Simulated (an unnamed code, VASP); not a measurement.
## Te2Mo in VASP and in the unnamed code

```
CELL_PARAMETERS angstrom
3.50500 0.00000 0.00000
-1.75250 3.03542 0.00000
0.00000 0.00000 32.00000
ATOMIC_POSITIONS crystal
Mo 0.00000 0.00000 0.50000
Te 0.33333 0.66667 0.55825
Te 0.33333 0.66667 0.44175
```

Alike in both runs: task single point; functional PBE; dispersion D3(BJ); k mesh 9 × 9 × 1; occupations gaussian, width 0.02 eV; no spin polarisation.

|  | VASP | unnamed code |
| --- | --- | --- |
| version | VASP 6.6.1 | unnamed code |
| potentials or method | VASP PAW PBE potentials, release 64 (Mo_sv, Te), cutoff 400 eV | scalar-relativistic, plane waves, PAW |
| valence electrons in the cell | 26 | 46 |

|  | VASP | unnamed code | unnamed code less VASP |
| --- | --- | --- | --- |
| gap on the k mesh at the Fermi level (eV) | 1.18 | 1.18 | -0.004 |
| least direct gap on the mesh (eV) | 1.23 | 1.23 | 0.000 |
| rms of the force components (eV/Å) | 0.281 | 0.287 | +0.0056 |

Atom by atom the forces differ by 0.006 eV/Å (rms over components). VASP's potentials hold 26 valence electrons a cell and the unnamed code's 46, so a difference there can come from the potentials and not from the codes.

Neither program's run includes spin-orbit coupling.

Time and hardware:

- unnamed code: 10 s of wall time on 1 thread of an Arm Neoverse V2, started by `dft run input.yaml --threads 1 --pin off --max-ram 3072MiB --backend cpu --events-out ev --progress --plain --runs-dir out`.

Each time is that of a single run on a shared host, so it is rough. A time includes anything else that the run computed. The unnamed code was a development build. These times show the scale of the cost.
